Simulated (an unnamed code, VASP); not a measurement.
## Sb2Pt: VASP beside the unnamed code

Contents of INCAR:

```
PREC = Accurate ; ENCUT = 600
EDIFF = 1E-7 ; ISMEAR = 0
SIGMA = 0.2 ; LREAL = F
LASPH = T ; NELM = 80
ALGO = Normal ; ISIF = 3
LWAVE = F ; LCHARG = F
GGA = PE ; IBRION = 2
NSW = 36 ; EDIFFG = -0.08
```

KPOINTS

```
Automatic mesh
0
Gamma
  6 6 4
```

The input POSCAR:

```
Sb2Pt
1.0
    3.9001373600      0.0000000000      0.0000000000
   -1.9500686800      3.3776180300      0.0000000000
    0.0000000000      0.0000000000      5.2796746900
Sb Pt
2 1
Direct
    0.6666666700      0.3333333300      0.7508609900
    0.3333333300      0.6666666700      0.2491390100
    0.0000000000      0.0000000000      0.0000000000
```

Input for the unnamed code:

```yaml
crystal:
  lattice:
    - [3.90013736, 0.0, 0.0]
    - [-1.95006868, 3.37761803, 0.0]
    - [0.0, 0.0, 5.27967469]
  atoms:
    - { symbol: Sb, position: [0.66666667, 0.33333333, 0.75086099] }
    - { symbol: Sb, position: [0.33333333, 0.66666667, 0.24913901] }
    - { symbol: Pt, position: [0.0, 0.0, 0.0] }
basis:
  ecutwfc: 420
kpoints:
  mp_grid: { grid: [6, 6, 4] }
hamiltonian:
  xc: pbe
scf:
  occupations: { method: gaussian, width: 0.2 }
  lower_state_search: "off"
output:
  forces: true
  stress: true
  eigenvalues: true
relax:
  adjacent_minimum: "off"
  f_tol: 0.08
  max_steps: 16
  cell: { stress_tol: 0.8 }
```

Change from the starting cell: species swapped into the Te2Pt type (P-3m1, No. 164).

Alike in both runs: task relaxation of cell and atoms; functional PBE; k mesh 6 × 6 × 4; occupations gaussian, width 0.2 eV; no spin polarisation.

```csv
,VASP,unnamed code
version,VASP 6.6.1,unnamed code
potentials or method,"VASP PAW PBE potentials, release 64 (Sb, Pt)","scalar-relativistic, plane waves, PAW"
plane-wave cutoff (eV),600,420
valence electrons in the cell,20,48
```

|  | VASP | unnamed code | unnamed code less VASP |
| --- | --- | --- | --- |
| gap on the k mesh at the Fermi level, each at its own relaxed structure (eV) | none | none | - |
| relaxed volume (Å³/atom) | 24.92 | 24.48 | -0.436 |
| relaxed length of the cell vector where the two differ most in proportion (Å) | 4.044 | 3.995 | -0.0495 |

A gap of «none» marks a metal or a gap that the smearing closes. VASP's potentials hold 20 valence electrons a cell and the unnamed code's 48, so a difference there can come from the potentials and not from the codes.

Neither program's run includes spin-orbit coupling.

How long it took:

- unnamed code: 16 s of wall time on 1 thread of an Arm Neoverse V2, started by `dft run input.yaml --threads 1 --pin off --max-ram 2560MiB --backend cpu --events-out ev --progress --plain --runs-dir out`.

Each time is that of a single run on a host shared with other jobs, which can slow it. The unnamed code's time covers its whole relaxation, of 6 steps. The unnamed code was a development build.
